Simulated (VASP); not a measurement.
A run of VASP 6.6.1 is set up as follows.

File INCAR:

```
ALGO     = Normal         # electronic algorithm
EDIFF    = 1E-7           # SCF threshold, eV
EDIFFG   = -0.025         # ionic threshold
ENCUT    = 600            # plane-wave cutoff, eV
GGA      = PE             # functional
IBRION   = 2              # ionic algorithm
ISIF     = 3              # what is computed and relaxed
ISMEAR   = 0              # smearing method
LASPH    = T              # aspherical terms in the spheres
LCHARG   = F              # write CHGCAR
LREAL    = F              # projectors in reciprocal space
LWAVE    = F              # write WAVECAR
NELM     = 80             # most SCF steps
NSW      = 80             # ionic steps
PREC     = Accurate       # precision mode
SIGMA    = 0.1            # smearing width, eV
```

The input KPOINTS:

```
k-points
0
Gamma
  4 4 4
```

The input POSCAR:

```
Al3Ga2P5
1.0
    0.0249467156     -3.8403263850     -0.0989862892
    3.8500345818     -0.0249467156     -0.0573468644
   -2.1401378426      2.2824254001     13.8438048646
Al Ga P
3 2 5
Direct
    0.1954699842      0.1996580800      0.3974285347
    0.8345630560      0.8004322885      0.5996237871
   -0.0019073178      0.0067370156      0.0010889046
    0.6060917459      0.5878697876      0.2080129937
    0.3930069671      0.4188772515      0.7968650268
    0.1411686484      0.6410584184      0.3005025491
    0.7505061005      0.2324670846      0.4995326113
    0.3589097598      0.8440202179      0.7015420797
    0.9382627198      0.4676022264      0.8979763222
    0.5339283362      0.0512776297      0.0974271908
```

Potentials or basis: VASP PAW PBE potentials, release 64 (Al, Ga_d, P).

Launch:

```console
$ cat potpaw_PBE.64/Al/POTCAR potpaw_PBE.64/Ga_d/POTCAR potpaw_PBE.64/P/POTCAR > POTCAR
$ mpirun -np 1 vasp_std > vasp.out
```

Q: What does it give for the band gap on the k mesh?

A: 1.61 eV.

Q: Predict the space group after relaxing (to 0.1 Å).

A: I-4m2 (No. 119).

Q: What does it give for the relaxed volume?

A: 20.90 Å³/atom.

Q: Estimate the relaxed cell.

A: a = 3.912 Å, b = 3.912 Å, c = 13.939 Å, α = 98.07°, β = 98.08°, γ = 89.98°.

Step by step:
| step | energy change (eV) | largest force (eV/Å) | pressure (GPa) | volume (Å³) |
| --- | --- | --- | --- | --- |
| 1 | 0.0000 | 2.1063 | 3.36 | 203.34 |
| 2 | -0.4301 | 0.6932 | -2.12 | 215.84 |
| 3 | -0.5412 | 0.6506 | -0.86 | 211.54 |
| 4 | -0.6204 | 0.2401 | -0.12 | 209.31 |
| 5 | -0.6240 | 0.2741 | 0.10 | 208.73 |
| 6 | -0.6377 | 0.1325 | 0.06 | 208.80 |
| 7 | -0.6382 | 0.1590 | 0.06 | 208.81 |
| 8 | -0.6436 | 0.1271 | -0.04 | 209.07 |
| 9 | -0.6443 | 0.1159 | -0.09 | 209.21 |
| 10 | -0.6477 | 0.0830 | 0.01 | 208.95 |
| 11 | -0.6496 | 0.1302 | 0.17 | 208.56 |
| 12 | -0.6520 | 0.0998 | 0.07 | 208.80 |
| 13 | -0.6536 | 0.0897 | -0.08 | 209.21 |
| 14 | -0.6548 | 0.0294 | -0.02 | 209.07 |
| 15 | -0.6549 | 0.0444 | 0.00 | 209.01 |
| 16 | -0.6551 | 0.0261 | 0.01 | 208.98 |
| 17 | -0.6553 | 0.0266 | 0.03 | 208.95 |
| 18 | -0.6555 | 0.0191 | -0.02 | 209.05 |

A k mesh can miss the band edges.

Timing: the PBE cell relaxation behind this (10 atoms in its input) took 95 min of wall time on one MPI rank of virtual AMD Turin. The host was shared, so the time is rough.
